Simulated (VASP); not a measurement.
SnS, 2 atoms in the cell. Symmetry: Fm-3m, No. 225, cubic system. The conventional cell has a = 5.800 Å, b = 5.800 Å, c = 5.800 Å, α = 90.00°, β = 90.00°, γ = 90.00°. Within 3.8 Å of Sn (site symmetry m-3m) lie 6 S at 2.90 Å. S (site symmetry m-3m) has 6 Sn at 2.90 Å within 3.8 Å. 

| Item | Value |
| --- | --- |
| Program | VASP 6.6.1 |
| Task | band structure |
| Functional | HSE06 |
| Potentials or basis | VASP PAW PBE potentials, release 64 (Sn_d, S) |
| Cutoff | 520 eV |
| k mesh | 6 × 6 × 6 |
| Occupations | gaussian, width 0.02 eV |
| Spin | no spin polarisation |
| Grid for exact exchange (PRECFOCK) | Fast |
| Further INCAR settings | ALGO = Normal; EDIFF = 1e-06; NBANDS = 17 |
| Share of exact exchange | 0.25 |
| Screening parameter | 0.2 1/Å |

Potentials or basis: VASP PAW PBE potentials, release 64 (Sn_d, S).

Run with:

```bash
$ cat potpaw_PBE.64/Sn_d/POTCAR potpaw_PBE.64/S/POTCAR > POTCAR
$ cp INCAR.step1 INCAR
$ mpirun -np 4 vasp_std > vasp.out
$ cp INCAR.step2 INCAR
$ mpirun -np 4 vasp_std > vasp.out
```

Hardware: 4 MPI ranks on Intel(R) Xeon(R) 6975P-C (Granite Rapids), with other jobs on the host.

Problem. Estimate the wall time of this run.

Solution. Wall time 23 min on 4 MPI ranks on Intel(R) Xeon(R) 6975P-C (Granite Rapids), with other jobs on the host, peak memory 0.34 GiB a rank. Counts: k points 16.
